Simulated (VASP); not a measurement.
# ZrRh3 (Pm-3m) in VASP: further runs, part 2 of 2

VASP 6.6.1. Earlier steps stand in the parts before.

### 3 Single point, LDA

Input file INCAR:

```
SYSTEM = ZrRh3
PREC = Accurate
ENCUT = 520
EDIFF = 1E-6
ISMEAR = -1
SIGMA = 0.15
LREAL = .FALSE.
LASPH = .TRUE.
NELM = 80
ALGO = Fast
ISIF = 2
LWAVE = .FALSE.
LCHARG = .FALSE.
GGA = CA
NBANDS = 36
```

Input file KPOINTS:

```
Automatic mesh
0
G
  12 12 12
  0 0 0
```

Input file POSCAR:

```
ZrRh3
1.0
    3.8787116222      0.0000000000      0.0000000000
    0.0000000000      3.8787116222      0.0000000000
    0.0000000000      0.0000000000      3.8787116222
Zr Rh
1 3
Direct
    0.0000000000      0.0000000000      0.0000000000
    0.0000000000      0.5000000000      0.5000000000
    0.5000000000      0.0000000000      0.5000000000
    0.5000000000      0.5000000000      0.0000000000
```

Potentials or basis: VASP PAW LDA potentials, release 64 (Zr_sv, Rh_pv).

Run with:

```sh
$ cat potpaw_LDA.64/Zr_sv/POTCAR potpaw_LDA.64/Rh_pv/POTCAR > POTCAR
$ mpirun -np 1 vasp_std > vasp.out
```

OUTCAR:

```text
SYSTEM = ZrRh3
   PREC = Accurate
   ENCUT = 520
   EDIFF = 1E-6
   ISMEAR = -1
   LREAL = .FALSE.
   LASPH = .TRUE.
   NELM = 80
   ISIF = 2
   GGA = CA

 ion  position               nearest neighbor table
   1  0.000  0.000  0.000-   2 2.74   3 2.74   4 2.74   2 2.74   3 2.74   2 2.74   4 2.74   2 2.74
                             3 2.74   4 2.74   3 2.74   4 2.74
   2  0.000  0.500  0.500-   1 2.74   3 2.74   4 2.74   1 2.74   4 2.74   1 2.74   3 2.74   1 2.74
                             3 2.74   4 2.74   4 2.74   3 2.74
   3  0.500  0.000  0.500-   1 2.74   2 2.74   4 2.74   1 2.74   4 2.74   2 2.74   4 2.74   4 2.74
                             1 2.74   2 2.74   1 2.74   2 2.74
   4  0.500  0.500  0.000-   1 2.74   2 2.74   3 2.74   2 2.74   3 2.74   1 2.74   3 2.74   3 2.74
                             1 2.74   2 2.74   2 2.74   1 2.74

  LATTYP: Found a simple cubic cell.
 ALAT       =     3.8787116222

  Lattice vectors:

 A1 = (   3.8787116222,   0.0000000000,   0.0000000000)
 A2 = (   0.0000000000,   3.8787116222,   0.0000000000)
 A3 = (   0.0000000000,   0.0000000000,   3.8787116222)

Analysis of symmetry for initial positions (statically):
=====================================================================
 Subroutine PRICEL returns:
 Original cell was already a primitive cell.

 Routine SETGRP: Setting up the symmetry group for a
 simple cubic supercell.

 Subroutine GETGRP returns: Found 48 space group operations
 (whereof 48 operations were pure point group operations)
 out of a pool of 48 trial point group operations.

The static configuration has the point symmetry O_h .

Analysis of symmetry for dynamics (positions and initial velocities):
=====================================================================
 Subroutine PRICEL returns:
 Original cell was already a primitive cell.

 Routine SETGRP: Setting up the symmetry group for a
 simple cubic supercell.
[... 126 lines left out ...]
   IALGO  =     68    algorithm
   IMIX   =      4    mixing-type and parameters
     AMIX     =   0.40;   BMIX     =  1.00
     AMIX_MAG =   1.60;   BMIX_MAG =  1.00
  volume/ion in A,a.u.               =      14.59        98.45
  Fermi-wavevector in a.u.,A,eV,Ry     =   1.624348  3.069572 35.899039  2.638505
  Thomas-Fermi vector in A             =   2.717649
   LORBIT       =      0    0 simple, 1 ext, 2 COOP (PROOUT), +10 PAW based schemes
   GGA     = CA    functional components
   LHFCALC =     F    Hartree Fock is set to
   AEXX    =    0.0000 exact exchange contribution
   IVDW    =     0    specifies the selected vdW correction
   LEPSILON=     F    determine dielectric tensor
   LRPA    =     F    only Hartree local field effects (RPA)
 non-spin polarized calculation
 RMM-DIIS sequential band-by-band and
  energy-cutoff  :      520.00
  volume of cell :       58.35
 maximum number of plane-waves:      1596
 NGX is ok and might be reduce to    30

 number of electron      57.0000036 magnetization

 Free energy of the ion-electron system (eV)
  ---------------------------------------------------
  ext. energy  EPLUGINS =         0.00000000
  ---------------------------------------------------
  free energy    TOTEN  =       -38.31236012 eV

  energy without entropy =      -38.05925510  energy(sigma->0) =      -38.18580761

 E-fermi :  11.6962     XC(G=0): -13.8807

 val. band max:       11.6947845771   @ k =   0.2500   0.2500   0.2500
 cond. band min:      11.7186619799   @ k =   0.3333   0.0000   0.0000
 fundamental gap:      0.0238774028
 Fermi energy:        11.6961695476

 k-point     1 :       0.0000    0.0000    0.0000
  band No.  band energies     occupation
      1     -36.3359      2.00000
      2     -34.5147      2.00000
      3     -34.5147      2.00000
      4     -34.5147      2.00000
      5     -34.2772      2.00000
      6     -34.2772      2.00000
[... 925 lines left out ...]
     35      15.5742      0.00000
     36      18.5976      0.00000

 [... further k-points ...]

------------------------ aborting loop because EDIFF is reached ----------------------------------------

  FORCE on cell =-STRESS in cart. coord.  units (eV):
  Direction    XX          YY          ZZ          XY          YZ          ZX
  --------------------------------------------------------------------------------------
  -------------------------------------------------------------------------------------
  Total        0.2638917      0.2638917      0.2638917      0.0000000      0.0000000      0.0000000
  in kB        7.2455911      7.2455911      7.2455911      0.0000000      0.0000000      0.0000000
  external PRESSURE =       7.2455911 kB  Pullay stress =       0.0000000 kB

 VOLUME and BASIS-vectors are now :
 -----------------------------------------------------------------------------
  energy-cutoff  :      520.00
  volume of cell :       58.35
      direct lattice vectors                 reciprocal lattice vectors
     3.878711622  0.000000000  0.000000000     0.257817569  0.000000000  0.000000000
     0.000000000  3.878711622  0.000000000     0.000000000  0.257817569  0.000000000
     0.000000000  0.000000000  3.878711622     0.000000000  0.000000000  0.257817569

 POSITION                                       TOTAL-FORCE (eV/Angst)
 -----------------------------------------------------------------------------------
      0.00000      0.00000      0.00000         0.000000      0.000000      0.000000
      0.00000      1.93936      1.93936         0.000000      0.000000      0.000000
      1.93936      0.00000      1.93936         0.000000      0.000000      0.000000
      1.93936      1.93936      0.00000         0.000000      0.000000      0.000000
 -----------------------------------------------------------------------------------
    total drift:                                0.000000      0.000000     -0.000000

  FREE ENERGIE OF THE ION-ELECTRON SYSTEM (eV)
  ---------------------------------------------------
  free  energy   TOTEN  =       -38.3123601188 eV

  energy  without entropy=      -38.0592550963  energy(sigma->0) =      -38.18580761
```

stdout:

```text
POSCAR found type information on POSCAR ZrRh
 POSCAR found :  2 types and       4 ions
 scaLAPACK will be used
 LDA part: xc-table for (Slater(with rela. corr.)+CA(PZ))
 , standard interpolation
 POSCAR, INCAR and KPOINTS ok, starting setup
 FFT: planning ... GRIDC
 FFT: planning ... GRID_SOFT
 FFT: planning ... GRID
 WAVECAR not read
 entering main loop
WARNING in EDDRMM: call to ZHEGV failed, returncode =   8  4     14
WARNING in EDDRMM: call to ZHEGV failed, returncode =   6  3     24
WARNING in EDDRMM: call to ZHEGV failed, returncode =   6  3     25
WARNING in EDDRMM: call to ZHEGV failed, returncode =   6  3     28
WARNING in EDDRMM: call to ZHEGV failed, returncode =   6  3     27
```

Run time: 85 s. Hardware: 1 thread of Intel Xeon 6975P-C (Granite Rapids), shared host; peak memory 0.25 GiB.

Results:

| Item | Value |
| --- | --- |
| Free energy | -38.3124 eV |
| Pressure | 0.7 GPa |
| Band gap on the k mesh | zero (an odd number of electrons rules out a gap without spin polarisation) |

### 4 Relaxation of cell and atoms, LDA

Input file INCAR:

```
ALGO = Fast
EDIFF = 1E-7
EDIFFG = -0.005
ENCUT = 600
IBRION = 2
ISIF = 3
ISMEAR = 0
LASPH = True
LCHARG = False
LREAL = False
LWAVE = False
NELM = 60
NSW = 100
PREC = Accurate
SIGMA = 0.1
```

Input file KPOINTS:

```
k-points
0
Gamma
  12 12 12
```

Input file POSCAR:

```
ZrRh3
1.0
    3.8753104581      0.0000000000      0.0000000000
    0.0000000000      3.8753104581      0.0000000000
    0.0000000000      0.0000000000      3.8753104581
Zr Rh
1 3
Direct
    0.0000000000      0.0000000000      0.0000000000
    0.0000000000      0.5000000000      0.5000000000
    0.5000000000      0.0000000000      0.5000000000
    0.5000000000      0.5000000000      0.0000000000
```

Potentials or basis: VASP PAW LDA potentials, release 64 (Zr_sv, Rh_pv).

Run with:

```sh
$ cat potpaw_LDA.64/Zr_sv/POTCAR potpaw_LDA.64/Rh_pv/POTCAR > POTCAR
$ mpirun -np 1 vasp_std > vasp.out
```

OUTCAR:

```text
EDIFF = 1E-7
   EDIFFG = -0.005
   ENCUT = 600
   IBRION = 2
   ISIF = 3
   ISMEAR = 0
   LASPH = True
   LREAL = False
   NELM = 60
   NSW = 100
   PREC = Accurate

 ion  position               nearest neighbor table
   1  0.000  0.000  0.000-   2 2.74   3 2.74   4 2.74   2 2.74   3 2.74   2 2.74   4 2.74   2 2.74
                             3 2.74   4 2.74   3 2.74   4 2.74
   2  0.000  0.500  0.500-   1 2.74   3 2.74   4 2.74   1 2.74   4 2.74   1 2.74   3 2.74   1 2.74
                             3 2.74   4 2.74   4 2.74   3 2.74
   3  0.500  0.000  0.500-   1 2.74   2 2.74   4 2.74   1 2.74   4 2.74   2 2.74   4 2.74   4 2.74
                             1 2.74   2 2.74   1 2.74   2 2.74
   4  0.500  0.500  0.000-   1 2.74   2 2.74   3 2.74   2 2.74   3 2.74   1 2.74   3 2.74   3 2.74
                             1 2.74   2 2.74   2 2.74   1 2.74

  LATTYP: Found a simple cubic cell.
 ALAT       =     3.8753104581

  Lattice vectors:

 A1 = (   3.8753104581,   0.0000000000,   0.0000000000)
 A2 = (   0.0000000000,   3.8753104581,   0.0000000000)
 A3 = (   0.0000000000,   0.0000000000,   3.8753104581)

Analysis of symmetry for initial positions (statically):
=====================================================================
 Subroutine PRICEL returns:
 Original cell was already a primitive cell.

 Routine SETGRP: Setting up the symmetry group for a
 simple cubic supercell.

 Subroutine GETGRP returns: Found 48 space group operations
 (whereof 48 operations were pure point group operations)
 out of a pool of 48 trial point group operations.

The static configuration has the point symmetry O_h .

Analysis of symmetry for dynamics (positions and initial velocities):
=====================================================================
 Subroutine PRICEL returns:
 Original cell was already a primitive cell.

 Routine SETGRP: Setting up the symmetry group for a
 simple cubic supercell.

 Subroutine GETGRP returns: Found 48 space group operations
 (whereof 48 operations were pure point group operations)
 out of a pool of 48 trial point group operations.

The dynamic configuration has the point symmetry O_h .

 Subroutine INISYM returns: Found 48 space group operations
 (whereof 48 operations are pure point group operations),
 and found     1 'primitive' translations

----------------------------------------------------------------------------------------

                                     Primitive cell

  volume of cell :      58.1995

  direct lattice vectors                    reciprocal lattice vectors
     3.875310458  0.000000000  0.000000000     0.258043842  0.000000000  0.000000000
     0.000000000  3.875310458  0.000000000     0.000000000  0.258043842  0.000000000
     0.000000000  0.000000000  3.875310458     0.000000000  0.000000000  0.258043842

  length of vectors
     3.875310458  3.875310458  3.875310458     0.258043842  0.258043842  0.258043842

  position of ions in fractional coordinates (direct lattice)
     0.000000000  0.000000000  0.000000000
[... 44 lines left out ...]
  0.416667  0.000000  0.000000      6.000000
[... 16 lines left out ...]
  0.333333  0.333333  0.000000     12.000000
  0.416667  0.333333  0.000000     24.000000
 [... further k-points ...]
   k-points           NKPTS =     84   k-points in BZ     NKDIM =     84   number of bands    NBANDS=     34
   number of dos      NEDOS =    301   number of ions     NIONS =      4
   total plane-waves  NPLWV =  32768
   dimension x,y,z NGX =    32 NGY =   32 NGZ =   32
   dimension x,y,z NGXF=    64 NGYF=   64 NGZF=   64
   ions per type =               1   3
   NGX,Y,Z   is equivalent  to a cutoff of  13.73, 13.73, 13.73 a.u.
   NGXF,Y,Z  is equivalent  to a cutoff of  27.46, 27.46, 27.46 a.u.
 SYSTEM =  unknown system
   PREC   = accura    normal or accurate (medium, high low for compatibility)
   ISTART =      0    job   : 0-new  1-cont  2-samecut
   ICHARG =      2    charge: 1-file 2-atom 10-const
   ISPIN  =      1    spin polarized calculation?
   LNONCOLLINEAR =      F non collinear calculations
   LSORBIT =      F    spin-orbit coupling
   LASPH  =      T    aspherical Exc in radial PAW
   ENCUT  =  600.0 eV  44.10 Ry    6.64 a.u.   7.74  7.74  7.74*2*pi/ulx,y,z
   NELM   =     60;   NELMIN=  2; NELMDL= -5     # of ELM steps
   EDIFF  = 0.1E-06   stopping-criterion for ELM
   LREAL  =      F    real-space projection
   EDIFFG = -.5E-02   stopping-criterion for IOM
   NSW    =    100    number of steps for IOM
   IBRION =      2    ionic relax: 0-MD 1-quasi-New 2-CG
   NFREE  =      1    steps in history (QN), initial steepest desc. (CG)
   ISIF   =      3    stress and relaxation
   ISYM   =      2    0-nonsym 1-usesym 2-fastsym
   POTIM  = 0.5000    time-step for ionic-motion
   TEBEG  =    0.0;   TEEND  =   0.0 temperature during run
   PSTRESS=    0.0 pullay stress
   NELECT =      57.0000    total number of electrons
   NUPDOWN=      -1.0000    fix difference up-down
   EMIN   =  10.00;   EMAX   =-10.00  energy-range for DOS
   EFERMI =   0.00;   METHOD = LEGACY
   ISMEAR =     0;   SIGMA  =   0.10  broadening in eV -4-tet -1-fermi 0-gaus
   EFERMI_NEDOS =   21; number of points for ismear=-14 and -15
   IALGO  =     68    algorithm
   IMIX   =      4    mixing-type and parameters
     AMIX     =   0.40;   BMIX     =  1.00
     AMIX_MAG =   1.60;   BMIX_MAG =  1.00
  volume/ion in A,a.u.               =      14.55        98.19
  Fermi-wavevector in a.u.,A,eV,Ry     =   1.625773  3.072266 35.962081  2.643138
  Thomas-Fermi vector in A             =   2.718841
   LORBIT       =      0    0 simple, 1 ext, 2 COOP (PROOUT), +10 PAW based schemes
   GGA     = CA    functional components
   LHFCALC =     F    Hartree Fock is set to
   AEXX    =    0.0000 exact exchange contribution
   IVDW    =     0    specifies the selected vdW correction
   LEPSILON=     F    determine dielectric tensor
   LRPA    =     F    only Hartree local field effects (RPA)
 conjugate gradient relaxation of ions
 non-spin polarized calculation
 RMM-DIIS sequential band-by-band and
 Gauss-broadening in eV      SIGMA  =   0.10
  energy-cutoff  :      600.00
  volume of cell :       58.20
 maximum number of plane-waves:      1980
 NGX is ok and might be reduce to    32

--------------------------------------- Ionic step        1  -------------------------------------------

 number of electron      57.0000013 magnetization

 Free energy of the ion-electron system (eV)
  ---------------------------------------------------
  ext. energy  EPLUGINS =         0.00000000
  ---------------------------------------------------
  free energy    TOTEN  =       -38.19183348 eV

  energy without entropy =      -38.17441954  energy(sigma->0) =      -38.18312651

------------------------ aborting loop because EDIFF is reached ----------------------------------------

  FORCE on cell =-STRESS in cart. coord.  units (eV):
  Direction    XX          YY          ZZ          XY          YZ          ZX
  --------------------------------------------------------------------------------------
  -------------------------------------------------------------------------------------
  Total        0.2941891      0.2941891      0.2941891      0.0000000      0.0000000     -0.0000000
  in kB        8.0987428      8.0987428      8.0987428      0.0000000      0.0000000     -0.0000000
  external PRESSURE =       8.0987428 kB  Pullay stress =       0.0000000 kB
[... 63 lines left out ...]
--------------------------------------- Ionic step        3  -------------------------------------------

 number of electron      57.0000013 magnetization

 Free energy of the ion-electron system (eV)
  ---------------------------------------------------
  ext. energy  EPLUGINS =         0.00000000
  ---------------------------------------------------
  free energy    TOTEN  =       -38.19232450 eV

  energy without entropy =      -38.17483025  energy(sigma->0) =      -38.18357737

 E-fermi :  11.6419     XC(G=0): -13.8772

 val. band max:       11.6301447916   @ k =   0.3333   0.0000   0.0000
 cond. band min:      11.6492100789   @ k =   0.4167   0.0000   0.0000
 fundamental gap:      0.0190652873
 Fermi energy:        11.6418535942

 k-point     1 :       0.0000    0.0000    0.0000
  band No.  band energies     occupation
      1     -36.3466      2.00000
      2     -34.5284      2.00000
      3     -34.5284      2.00000
      4     -34.5284      2.00000
      5     -34.2932      2.00000
      6     -34.2932      2.00000
[... 877 lines left out ...]
     33      14.4648      0.00000
     34      14.7013      0.00000

 [... further k-points ...]

------------------------ aborting loop because EDIFF is reached ----------------------------------------

  FORCE on cell =-STRESS in cart. coord.  units (eV):
  Direction    XX          YY          ZZ          XY          YZ          ZX
  --------------------------------------------------------------------------------------
  -------------------------------------------------------------------------------------
  Total       -0.0012915     -0.0012915     -0.0012915      0.0000000      0.0000000     -0.0000000
  in kB       -0.0354370     -0.0354370     -0.0354370      0.0000000      0.0000000     -0.0000000
  external PRESSURE =      -0.0354370 kB  Pullay stress =       0.0000000 kB
[... 19 lines left out ...]
  FREE ENERGIE OF THE ION-ELECTRON SYSTEM (eV)
  ---------------------------------------------------
  free  energy   TOTEN  =       -38.1923245027 eV

  energy  without entropy=      -38.1748302464  energy(sigma->0) =      -38.18357737

 reached required accuracy - stopping structural energy minimisation
```

OSZICAR:

```text
N       E                     dE             d eps       ncg     rms          rms(c)
DAV:   1     0.781470811302E+03    0.78147E+03   -0.37900E+04  5712   0.210E+03
DAV:   2    -0.614313992342E+01   -0.78761E+03   -0.77596E+03  6094   0.618E+02
DAV:   3    -0.388648722283E+02   -0.32722E+02   -0.31828E+02  7922   0.123E+02
[... 43 lines left out ...]
RMM:   7    -0.381923223443E+02   -0.16871E-04   -0.13442E-04  7557   0.477E-02    0.133E-02
RMM:   8    -0.381923234457E+02   -0.11014E-05   -0.20612E-05  7444   0.197E-02    0.555E-03
RMM:   9    -0.381923243464E+02   -0.90070E-06   -0.61105E-06  7032   0.111E-02    0.191E-03
RMM:  10    -0.381923244807E+02   -0.13427E-06   -0.17843E-06  5494   0.517E-03    0.141E-03
RMM:  11    -0.381923245027E+02   -0.22052E-07   -0.29977E-07  4028   0.279E-03
   3 F= -.38192325E+02 E0= -.38183577E+02  d E =-.491021E-03
```

It took 3.1 min on 1 thread of Intel Xeon 6975P-C (Granite Rapids), shared host; peak memory 0.29 GiB.

Results:

```
Free energy                           : -38.1923 eV
Relaxed volume                        : 14.60 Å³/atom
Relaxed cell                          : a = 3.880 Å, b = 3.880 Å, c = 3.880 Å, α = 90.00°, β = 90.00°, γ = 90.00°
Space group after relaxing (to 0.1 Å) : Pm-3m (No. 221)
Energy gained by relaxing             : 0.1 meV/atom
Ionic steps                           : 3
Pressure after relaxing               : 0.0 GPa
Band gap on the k mesh                : zero (an odd number of electrons rules out a gap without spin polarisation)
```

Step by step:
```tsv
step	energy change (eV)	largest force (eV/Å)	pressure (GPa)	volume (Å³)
1	0.0000	0.0000	0.81	58.20
2	0.0020	0.0000	-1.85	58.82
3	-0.0005	0.0000	0.00	58.39
```

Final structure:
```
Zr Rh
1.0
     3.87951    0.00000    0.00000
     0.00000    3.87951    0.00000
     0.00000    0.00000    3.87951
Zr Rh
1 3
Direct
  0.00000 0.00000 0.00000
  0.00000 0.50000 0.50000
  0.50000 0.00000 0.50000
  0.50000 0.50000 0.00000
```

Levels at points of the mesh, in eV from the Fermi level:
```csv
k point,band 24,band 25,band 26,band 27,band 28,band 29,band 30,band 31,band 32,band 33
"(0.00, 0.00, 0.00)",-0.25,-0.25,0.68,1.18,1.18,1.18,3.96,3.96,3.96,3.99
"(0.50, 0.00, 0.00)",-1.48,-1.16,-1.13,-1.13,-1.07,0.02,1.18,1.68,1.68,2.92
"(0.50, 0.50, 0.00)",-2.68,-1.67,-1.47,-1.47,-1.40,-0.95,-0.78,2.39,2.39,3.02
"(0.50, 0.50, 0.50)",-1.75,-1.75,0.75,0.75,0.75,0.84,1.86,1.86,1.86,3.45
```

### 5 The runs side by side

```tsv
task	cell	cutoff (eV)	smearing	gap on the mesh (eV)	pressure (GPa)
single point	a = 3.876 Å, 4 atoms	520	gaussian 0.1 eV	none	0.7
single point	a = 3.879 Å, 4 atoms	520	fermi-dirac 0.15 eV	none	0.7
relaxation of cell and atoms	relaxed from a = 3.875 Å, 4 atoms	600	gaussian 0.1 eV	none	0.0
```

Alike in all rows: level LDA; potentials or basis VASP PAW LDA potentials, release 64 (Zr_sv, Rh_pv); no spin polarisation; k mesh 12 × 12 × 12.

Total energies depend on the potentials used, so only differences within one code and one set of settings carry meaning.

The gap in the log of VASP goes by the Fermi energy; the results here count the filled bands.